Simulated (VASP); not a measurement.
BaCuGe, 3 atoms in the cell. It takes space group Amm2 (No. 38, orthorhombic). The conventional cell has a = 5.046 Å, b = 4.234 Å, c = 7.334 Å, α = 90.00°, β = 90.00°, γ = 90.00°. Within 4.5 Å of Ba (site symmetry mm2) lie 6 Ge at 3.42 to 3.72 Å and 6 Cu at 3.42 to 3.72 Å and 6 Ba at 4.23 Å. Within 2.5 Å of Cu (site symmetry mm2) lie 1 Ge at 1.86 Å. Ge (site symmetry mm2) has 1 Cu at 1.86 Å within 2.5 Å.  This cell differs from its parent crystal: shortest bond scaled by 0.76.

| Quantity | Value |
| --- | --- |
| Program | VASP 6.6.1 |
| Task | electric field gradients |
| Functional | r2SCAN |
| Potentials or basis | VASP PAW PBE potentials, release 64 (Ba_sv, Cu_sv_GW, Ge_d) |
| Cutoff | 670 eV |
| k mesh | 8 × 8 × 6 |
| Occupations | fermi-dirac, width 0.05 eV |
| Spin | no spin polarisation |
| Dipole correction | no |
| Further INCAR settings | ALGO = Normal; EDIFF = 1e-08; NBANDS = 28 |

Potentials or basis: VASP PAW PBE potentials, release 64 (Ba_sv, Cu_sv_GW, Ge_d).

Launch:

```sh
$ cat potpaw_PBE.64/Ba_sv/POTCAR potpaw_PBE.64/Cu_sv_GW/POTCAR potpaw_PBE.64/Ge_d/POTCAR > POTCAR
$ cp INCAR.step1 INCAR
$ mpirun -np 1 vasp_std > vasp.out
$ cp INCAR.step2 INCAR
$ mpirun -np 1 vasp_std > vasp.out
```

Hardware: 1 thread of AMD EPYC 9R45 96-Core Processor (Zen 5) (shared host).

How long does it take, and how much memory?

It took 11 min on 1 thread of AMD EPYC 9R45 96-Core Processor (Zen 5) (shared host), peak memory 0.49 GiB. Counts: k points 84.
